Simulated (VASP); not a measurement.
# HgTe (F-43m) in VASP: notebook, part 2 of 2

VASP 6.6.1. Earlier steps stand in the parts before.

### Step 3. Elastic constants, LDA

INCAR reads:

```
PREC = Accurate ; ENCUT = 600
EDIFF = 1E-8 ; ISMEAR = -1
SIGMA = 0.05 ; LREAL = F
LASPH = T ; NELM = 100
ALGO = Normal ; ISIF = 3
LWAVE = F ; LCHARG = F
IBRION = 6 ; NFREE = 2
POTIM = 0.015 ; NSW = 1
```

KPOINTS reads:

```
regular mesh
0
Gamma
  5 5 5
```

POSCAR reads:

```
HgTe
1.0
    0.0000000000      3.2145000000      3.2145000000
    3.2145000000      0.0000000000      3.2145000000
    3.2145000000      3.2145000000      0.0000000000
Hg Te
1 1
Direct
    0.0000000000      0.0000000000      0.0000000000
    0.7500000000      0.7500000000      0.7500000000
```

Potentials or basis: VASP PAW LDA potentials, release 64 (Hg, Te).

Run with:

```sh
$ cat potpaw_LDA.64/Hg/POTCAR potpaw_LDA.64/Te/POTCAR > POTCAR
$ mpirun -np 1 vasp_std > vasp.out
```

OUTCAR:

```text
PREC = Accurate
   ENCUT = 600
   EDIFF = 1E-8
   ISMEAR = -1
   LREAL = F
   LASPH = T
   NELM = 100
   ISIF = 3
   IBRION = 6
   NFREE = 2
   POTIM = 0.015
   NSW = 1

 ion  position               nearest neighbor table
   1  0.000  0.000  0.000-   2 2.78   2 2.78   2 2.78   2 2.78
   2  0.750  0.750  0.750-   1 2.78   1 2.78   1 2.78   1 2.78

  LATTYP: Found a face centered cubic cell.
 ALAT       =     6.4290000000

  Lattice vectors:

 A1 = (   0.0000000000,   3.2145000000,   3.2145000000)
 A2 = (   3.2145000000,   0.0000000000,   3.2145000000)
 A3 = (   3.2145000000,   3.2145000000,   0.0000000000)

Analysis of symmetry for initial positions (statically):
=====================================================================
[... 790 lines left out ...]
  x     0.00000    -0.00000    -0.00000    -0.00000    -5.96740     0.00000
  y    -0.00000     0.00000    -0.00000     0.00000     0.00000    -5.96740
  z    -0.00000    -0.00000     0.00000    -5.96740     0.00000    -0.00000

 INTERNAL STRAIN TENSOR FOR ION    2 for displacements in x,y,z  (eV/Angst):
          X           Y           Z          XY          YZ          ZX
  --------------------------------------------------------------------------------
  x     0.00000     0.00000     0.00000     0.00000     5.98520    -0.00000
  y     0.00000     0.00000     0.00000     0.00000     0.00000     5.98520
  z     0.00000     0.00000     0.00000     5.98520     0.00000     0.00000

 Eigenvectors and eigenvalues of the dynamical matrix
 ----------------------------------------------------

   1 f  =    3.569518 THz    22.427944 2PiTHz  119.066307 cm-1    14.762334 meV
             X         Y         Z           dx          dy          dz
      0.000000  0.000000  0.000000    -0.576182    0.238348    0.000000
      4.821750  4.821750  4.821750     0.722424   -0.298844    0.000000
[... 21 lines left out ...]
   6 f/i=    0.000014 THz     0.000087 2PiTHz    0.000461 cm-1     0.000057 meV
             X         Y         Z           dx          dy          dz
      0.000000  0.000000  0.000000     0.781795   -0.000828    0.000176
      4.821750  4.821750  4.821750     0.623534   -0.000660    0.000140

--------------------------------------------------------------------------------------------------------

 ELASTIC MODULI CONTR FROM IONIC RELAXATION (kBar)
 Direction    XX          YY          ZZ          XY          YZ          ZX
 --------------------------------------------------------------------------------
 XX          -0.0000      0.0000      0.0000     -0.0000      0.0000     -0.0000
 YY           0.0000     -0.0000     -0.0000     -0.0000     -0.0000      0.0000
 ZZ           0.0000     -0.0000     -0.0000      0.0000     -0.0000     -0.0000
 XY          -0.0000     -0.0000      0.0000   -211.8624     -0.0000     -0.0000
 YZ           0.0000     -0.0000     -0.0000     -0.0000   -211.8624      0.0000
 ZX          -0.0000      0.0000     -0.0000     -0.0000      0.0000   -211.8624
 --------------------------------------------------------------------------------

 TOTAL ELASTIC MODULI (kBar)
 Direction    XX          YY          ZZ          XY          YZ          ZX
 --------------------------------------------------------------------------------
 XX         592.3072    444.7776    444.7776     -0.0000      0.0000     -0.0000
 YY         444.7776    592.3072    444.7776     -0.0000     -0.0000      0.0000
 ZZ         444.7776    444.7776    592.3072      0.0000     -0.0000     -0.0000
 XY          -0.0000     -0.0000      0.0000    202.7224     -0.0000     -0.0000
 YZ           0.0000     -0.0000     -0.0000     -0.0000    202.7224      0.0000
 ZX          -0.0000      0.0000     -0.0000     -0.0000      0.0000    202.7224
 --------------------------------------------------------------------------------
```

stdout:

```text
POSCAR found type information on POSCAR HgTe
 POSCAR found :  2 types and       2 ions
 scaLAPACK will be used
 LDA part: xc-table for (Slater(with rela. corr.)+CA(PZ))
 , standard interpolation
 POSCAR, INCAR and KPOINTS ok, starting setup
 FFT: planning ... GRIDC
 FFT: planning ... GRID_SOFT
 FFT: planning ... GRID
 WAVECAR not read
 entering main loop
 Found     2 degrees of freedom:
 Adding 6 more for cell shape distortion
 Finite differences POTIM= 0.01500 DOF=   8
 bond charge predicted
 Finite differences progress:
 bond charge predicted
 Finite differences progress:
 bond charge predicted
 Finite differences progress:
 bond charge predicted
 Finite differences progress:
 bond charge predicted
 Finite differences progress:
 bond charge predicted
 Finite differences progress:
 bond charge predicted
 Finite differences progress:
 bond charge predicted
 Finite differences progress:
 bond charge predicted
 Finite differences progress:
 bond charge predicted
 Finite differences progress:
 bond charge predicted
 Finite differences progress:
 bond charge predicted
 Finite differences progress:
 bond charge predicted
 Finite differences progress:
 bond charge predicted
 Finite differences progress:
 bond charge predicted
 Finite differences progress:
 bond charge predicted
 Finite differences progress:
```

It took 2.9 min on 1 thread of Intel Xeon 6975P-C (Granite Rapids), shared host; peak memory 0.22 GiB.

What came out:

```
Elastic constants C11, C12, C44                         : 60, 45, 20 GPa
Voigt bulk modulus                                      : 50 GPa
Highest phonon frequency at Γ, LO-TO splitting left out : 119 cm⁻¹
```

Phonon frequencies in cm⁻¹ (negative: imaginary):
```csv
q point,frequencies
"(0.000, 0.000, 0.000)",0 0 0 119 119 119
```

Elastic tensor in Voigt notation (GPa, in the Cartesian axes of the cell as first typed):
```
60 45 45  0  0  0
45 60 45  0  0  0
45 45 60  0  0  0
 0  0  0 20  0  0
 0  0  0  0 20  0
 0  0  0  0  0 20
```

Clamped-ion elastic tensor (GPa):
```
60 45 45  0  0  0
45 60 45  0  0  0
45 45 60  0  0  0
 0  0  0 41  0  0
 0  0  0  0 41  0
 0  0  0  0  0 41
```

On the elastic constants: the cell is under a pressure of 0.61 GPa, the mean of the first three numbers on the first "in kB" line of OUTCAR. That line isn't among those quoted here. By the convention of its IBRION = 6 tables, VASP leaves the pressure out of the nine constants of the upper-left block (C11, C12, …, C33). The slopes of stress against strain, which give the moduli and decide stability, include it. So 0.61 GPa was added to those nine, and the others, such as C44, are unchanged. That makes C11 60 GPa in place of 59, and the Voigt bulk modulus 50 GPa in place of 49. The table in the OUTCAR excerpt is as VASP printed it.

Caveat: spin-orbit coupling is left out, which moves the levels of the heavy elements.

### Step 4. Elastic constants, PBE

INCAR reads:

```
SYSTEM = HgTe
PREC = Accurate
ENCUT = 600
EDIFF = 1E-8
ISMEAR = -1
SIGMA = 0.05
LREAL = .False.
LASPH = .True.
NELM = 80
ALGO = Normal
ISIF = 3
LWAVE = .False.
LCHARG = .False.
GGA = PE
NBANDS = 16
IBRION = 6
NFREE = 2
POTIM = 0.015
NSW = 1
```

KPOINTS reads:

```
Automatic mesh
0
Gamma
  5 5 5
  0 0 0
```

POSCAR is that of step 3.

Potentials or basis: VASP PAW PBE potentials, release 64 (Hg, Te).

Run with:

```sh
$ cat potpaw_PBE.64/Hg/POTCAR potpaw_PBE.64/Te/POTCAR > POTCAR
$ mpirun -np 1 vasp_std > vasp.out
```

OUTCAR:

```text
SYSTEM = HgTe
   PREC = Accurate
   ENCUT = 600
   EDIFF = 1E-8
   ISMEAR = -1
   LREAL = .False.
   LASPH = .True.
   NELM = 80
   ISIF = 3
   GGA = PE
   IBRION = 6
   NFREE = 2
   POTIM = 0.015
   NSW = 1

 ion  position               nearest neighbor table
   1  0.000  0.000  0.000-   2 2.78   2 2.78   2 2.78   2 2.78
   2  0.750  0.750  0.750-   1 2.78   1 2.78   1 2.78   1 2.78

  LATTYP: Found a face centered cubic cell.
 ALAT       =     6.4290000000

  Lattice vectors:

 A1 = (   0.0000000000,   3.2145000000,   3.2145000000)
 A2 = (   3.2145000000,   0.0000000000,   3.2145000000)
 A3 = (   3.2145000000,   3.2145000000,   0.0000000000)

Analysis of symmetry for initial positions (statically):
=====================================================================
 Subroutine PRICEL returns:
 Original cell was already a primitive cell.

 Routine SETGRP: Setting up the symmetry group for a
 face centered cubic supercell.

 Subroutine GETGRP returns: Found 24 space group operations
 (whereof 24 operations were pure point group operations)
 out of a pool of 48 trial point group operations.

The static configuration has the point symmetry T_d .

Analysis of symmetry for dynamics (positions and initial velocities):
=====================================================================
 Subroutine PRICEL returns:
 Original cell was already a primitive cell.

 Routine SETGRP: Setting up the symmetry group for a
 face centered cubic supercell.

 Subroutine GETGRP returns: Found 24 space group operations
 (whereof 24 operations were pure point group operations)
 out of a pool of 48 trial point group operations.

The dynamic configuration has the point symmetry T_d .

 Subroutine INISYM returns: Found 24 space group operations
 (whereof 24 operations are pure point group operations),
 and found     1 'primitive' translations

----------------------------------------------------------------------------------------

                                     Primitive cell

  volume of cell :      66.4309

  direct lattice vectors                    reciprocal lattice vectors
     0.000000000  3.214500000  3.214500000    -0.155545186  0.155545186  0.155545186
     3.214500000  0.000000000  3.214500000     0.155545186 -0.155545186  0.155545186
     3.214500000  3.214500000  0.000000000     0.155545186  0.155545186 -0.155545186

  length of vectors
     4.545989496  4.545989496  4.545989496     0.269412165  0.269412165  0.269412165

  position of ions in fractional coordinates (direct lattice)
     0.000000000  0.000000000  0.000000000
[... 217 lines left out ...]
[... ionic steps 4 to 14 ...]

--------------------------------------- Ionic step       15  -------------------------------------------

 number of electron      18.0000000 magnetization

------------------------ aborting loop because EDIFF is reached ----------------------------------------
[... 67 lines left out ...]
--------------------------------------- Ionic step       17  -------------------------------------------

 number of electron      18.0000000 magnetization

 Free energy of the ion-electron system (eV)
  ---------------------------------------------------
  ext. energy  EPLUGINS =         0.00000000
  ---------------------------------------------------
  free energy    TOTEN  =        -3.52388595 eV

  energy without entropy =       -3.52234357  energy(sigma->0) =       -3.52311476

 E-fermi :   3.3190     XC(G=0):  -8.8118

 val. band max:        3.2903558237   @ k =   0.0000   0.0000   0.0000
 cond. band min:       4.0087769006   @ k =   0.4000   0.0000   0.0000
 fundamental gap:      0.7184210769
 Fermi energy:         3.3190381732

 k-point     1 :       0.0000    0.0000    0.0000
  band No.  band energies     occupation
      1      -8.8205      2.00000
      2      -4.1917      2.00000
      3      -4.1785      2.00000
      4      -4.1650      2.00000
      5      -3.6305      2.00000
      6      -3.6302      2.00000
[... 433 lines left out ...]
      3      -3.8778      2.00000
      4      -3.7674      2.00000
      5      -3.5919      2.00000
      6      -3.0639      2.00000
[... 8 lines left out ...]
     15      13.2541      0.00000
     16      15.2151      0.00000

 [... further k-points ...]

------------------------ aborting loop because EDIFF is reached ----------------------------------------

  FORCE on cell =-STRESS in cart. coord.  units (eV):
  Direction    XX          YY          ZZ          XY          YZ          ZX
  --------------------------------------------------------------------------------------
  -------------------------------------------------------------------------------------
  Total        1.9975494      1.9996865      1.9996865      0.0000000     -0.1077051      0.0000000
  in kB       48.1767870     48.2283297     48.2283297      0.0000000     -2.5976257      0.0000000
  external PRESSURE =      48.2111488 kB  Pullay stress =       0.0000000 kB
[... 17 lines left out ...]
  FREE ENERGIE OF THE ION-ELECTRON SYSTEM (eV)
  ---------------------------------------------------
  free  energy   TOTEN  =        -3.5238859541 eV

  energy  without entropy=       -3.5223435651  energy(sigma->0) =       -3.52311476

 INTERNAL STRAIN TENSORS FROM STRAINED CELLS
 ============================================

 INTERNAL STRAIN TENSOR FOR ION    1 for displacements in x,y,z  (eV/Angst):
          X           Y           Z          XY          YZ          ZX
  --------------------------------------------------------------------------------
  x    -0.00000     0.00000    -0.00000     0.00000    -7.19204     0.00000
  y    -0.00000     0.00000     0.00000     0.00000     0.00000    -7.19204
  z    -0.00000     0.00000    -0.00000    -7.19195     0.00000    -0.00000

 INTERNAL STRAIN TENSORS FROM DISPLACED ATOMS
 ============================================

 INTERNAL STRAIN TENSOR FOR ION    1 for displacements in x,y,z  (eV/Angst):
          X           Y           Z          XY          YZ          ZX
  --------------------------------------------------------------------------------
  x     0.00000     0.00000     0.00000    -0.00000    -7.17494     0.00000
  y     0.00000     0.00000     0.00000    -0.00000    -0.00000    -7.17494
  z     0.00000     0.00000     0.00000    -7.17494     0.00000    -0.00000

 INTERNAL STRAIN TENSOR FOR ION    2 for displacements in x,y,z  (eV/Angst):
          X           Y           Z          XY          YZ          ZX
  --------------------------------------------------------------------------------
  x     0.00000     0.00000     0.00000     0.00000     7.17752     0.00000
  y     0.00000     0.00000     0.00000     0.00000     0.00000     7.17752
  z     0.00000     0.00000     0.00000     7.17752     0.00000     0.00000

 Eigenvectors and eigenvalues of the dynamical matrix
 ----------------------------------------------------

   1 f  =    3.691146 THz    23.192154 2PiTHz  123.123376 cm-1    15.265346 meV
             X         Y         Z           dx          dy          dz
      0.000000  0.000000  0.000000     0.000000    0.623561    0.000000
      4.821750  4.821750  4.821750     0.000000   -0.781774    0.000000
[... 21 lines left out ...]
   6 f/i=    0.000113 THz     0.000708 2PiTHz    0.003758 cm-1     0.000466 meV
             X         Y         Z           dx          dy          dz
      0.000000  0.000000  0.000000     0.000000    0.000000    0.781774
      4.821750  4.821750  4.821750     0.000000    0.000000    0.623561

--------------------------------------------------------------------------------------------------------

 ELASTIC MODULI CONTR FROM IONIC RELAXATION (kBar)
 Direction    XX          YY          ZZ          XY          YZ          ZX
 --------------------------------------------------------------------------------
 XX          -0.0000     -0.0000     -0.0000      0.0000      0.0000      0.0000
 YY          -0.0000     -0.0000     -0.0000      0.0000      0.0000      0.0000
 ZZ          -0.0000     -0.0000     -0.0000      0.0000      0.0000      0.0000
 XY           0.0000      0.0000      0.0000   -285.6746     -0.0000     -0.0000
 YZ           0.0000      0.0000      0.0000     -0.0000   -285.6746     -0.0000
 ZX           0.0000      0.0000      0.0000     -0.0000     -0.0000   -285.6746
 --------------------------------------------------------------------------------

 TOTAL ELASTIC MODULI (kBar)
 Direction    XX          YY          ZZ          XY          YZ          ZX
 --------------------------------------------------------------------------------
 XX         590.2262    492.5275    492.5275      0.0000      0.0000     -0.0000
 YY         492.5275    590.2262    492.5275      0.0000     -0.0000     -0.0000
 ZZ         492.5275    492.5275    590.2262      0.0000      0.0000      0.0000
 XY           0.0000      0.0000      0.0000    156.0285      0.0000     -0.0000
 YZ           0.0000     -0.0000      0.0000      0.0000    156.0285      0.0000
 ZX          -0.0000     -0.0000      0.0000     -0.0000      0.0000    156.0285
 --------------------------------------------------------------------------------
```

stdout:

```text
POSCAR found type information on POSCAR HgTe
 POSCAR found :  2 types and       2 ions
 scaLAPACK will be used
 LDA part: xc-table for (Slater+PW92), standard interpolation
 POSCAR, INCAR and KPOINTS ok, starting setup
 FFT: planning ... GRIDC
 FFT: planning ... GRID_SOFT
 FFT: planning ... GRID
 WAVECAR not read
 entering main loop
 Found     2 degrees of freedom:
 Adding 6 more for cell shape distortion
 Finite differences POTIM= 0.01500 DOF=   8
 bond charge predicted
 Finite differences progress:
 bond charge predicted
 Finite differences progress:
 bond charge predicted
 Finite differences progress:
 bond charge predicted
 Finite differences progress:
 bond charge predicted
 Finite differences progress:
 bond charge predicted
 Finite differences progress:
 bond charge predicted
 Finite differences progress:
 bond charge predicted
 Finite differences progress:
 bond charge predicted
 Finite differences progress:
 bond charge predicted
 Finite differences progress:
 bond charge predicted
 Finite differences progress:
 bond charge predicted
 Finite differences progress:
 bond charge predicted
 Finite differences progress:
 bond charge predicted
 Finite differences progress:
 bond charge predicted
 Finite differences progress:
 bond charge predicted
 Finite differences progress:
```

It took 4.9 min on 1 thread of Intel Xeon 6975P-C (Granite Rapids), shared host; peak memory 0.26 GiB.

What came out:

```yaml
Elastic_constants_C11_C12_C44: 64, 54, 16 GPa
Voigt_bulk_modulus: 57 GPa
Highest_phonon_frequency_at_Γ_LO-TO_splitting_left_out: 123 cm⁻¹
```

Phonon frequencies in cm⁻¹ (negative: imaginary):
```tsv
q point	frequencies
(0.000, 0.000, 0.000)	0 0 0 123 123 123
```

Elastic tensor in Voigt notation (GPa, in the Cartesian axes of the cell as first typed):
```
64 54 54  0  0  0
54 64 54  0  0  0
54 54 64  0  0  0
 0  0  0 16  0  0
 0  0  0  0 16  0
 0  0  0  0  0 16
```

Clamped-ion elastic tensor (GPa):
```
64 54 54  0  0  0
54 64 54  0  0  0
54 54 64  0  0  0
 0  0  0 44  0  0
 0  0  0  0 44  0
 0  0  0  0  0 44
```

On the elastic constants: here the cell is under a pressure of 4.8 GPa, so 4.8 GPa was added to the nine constants of the upper-left block (C11, C12, …, C33). The stress quoted in this step is from later in the run. That makes C11 64 GPa in place of 59, and the Voigt bulk modulus 57 GPa in place of 53. The table in the OUTCAR excerpt is as VASP printed it.

Caveat: the cell is under stress, which shifts elastic constants; spin-orbit coupling is left out, which moves the levels of the heavy elements.
